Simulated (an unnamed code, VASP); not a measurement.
**One calculation of V, two programs**

```
V
1.0
    -1.46365    1.46365    1.46365
     1.46365   -1.46365    1.46365
     1.46365    1.46365   -1.46365
V
1
Direct
  0.00000 0.00000 0.00000
```

Alike in both runs: task single point; functional LDA; k mesh 15 × 15 × 15; occupations gaussian, width 1 eV; no spin polarisation.

|  | VASP | unnamed code |
| --- | --- | --- |
| version | VASP 6.6.1 | unnamed code |
| potentials or method | VASP PAW LDA potentials, release 64 (V_sv), cutoff 520 eV | plane waves (420 eV) with PAW, scalar-relativistic |
| valence electrons in the cell | 13 | 13 |

|  | VASP | unnamed code | unnamed code less VASP |
| --- | --- | --- | --- |
| pressure (GPa) | 4.8 | 4.2 | -0.52 |

LDA's correlation is that of Perdew and Zunger in VASP and of Perdew and Wang (1992) in the unnamed code.

Cost of the runs:

- unnamed code: 0.74 s of wall time on 2 threads of an Arm Neoverse V2, started by `dft run input.yaml --threads 2 --pin off --max-ram 5120MiB --backend cpu --events-out ev --progress --plain --runs-dir out`.

Each time is that of a single run on a shared host, so it is rough. A time includes anything else that the run computed. The unnamed code was a development build.
